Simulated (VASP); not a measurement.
P:

```
CELL_PARAMETERS angstrom
1.72572 0.99635 3.12968
-1.72572 0.99635 3.12968
0.00000 -1.99270 3.12968
ATOMIC_POSITIONS crystal
P 0.22708 0.22708 0.22708
P 0.77292 0.77292 0.77292
```

* Program: VASP 6.6.1
* Task: relaxation of cell and atoms
* Functional: LDA
* Potentials or basis: VASP PAW LDA potentials, release 64 (P)
* Cutoff: 500 eV
* k mesh: 9 × 9 × 9
* Occupations: fermi-dirac, width 0.02 eV
* Spin: no spin polarisation

At the start: pressure -3.2 GPa; volume 16.14 Å³/atom.

Task: How do energy, volume and symmetry change on relaxing?

Result: Over 11 steps the energy falls by 18.9 meV/atom and the volume is 14.86 Å³/atom (-7.9 %); space group R-3m (No. 166, to 0.1 Å) before and after.

The path:
```csv
step,energy change (eV),largest force (eV/Å),pressure (GPa),volume (Å³)
1,0.0000,0.1401,-3.19,32.29
2,-0.0193,0.3054,0.46,30.81
3,-0.0193,0.3227,0.73,30.71
4,-0.0294,0.1079,0.14,30.41
5,-0.0336,0.0746,-0.39,30.20
6,-0.0366,0.1383,-0.70,29.78
7,-0.0371,0.0346,-0.65,29.94
8,-0.0372,0.0629,-0.67,29.90
9,-0.0369,0.0072,0.91,29.42
10,-0.0377,0.0310,0.01,29.69
11,-0.0378,0.0028,-0.02,29.72
```

Final structure:
```
CELL_PARAMETERS angstrom
1.70902 0.98670 2.93765
-1.70902 0.98670 2.93765
0.00000 -1.97341 2.93765
ATOMIC_POSITIONS crystal
P 0.23331 0.23331 0.23331
P 0.76669 0.76669 0.76669
```

Run time: the LDA cell relaxation behind this (2 atoms in its input) needed 2.1 min of wall time on one MPI rank of Intel Xeon Platinum 8259CL (Skylake/Cascade Lake). Launch command: `mpirun -np 1 vasp_std > vasp.out`. The host was shared with other jobs, which can slow a run.
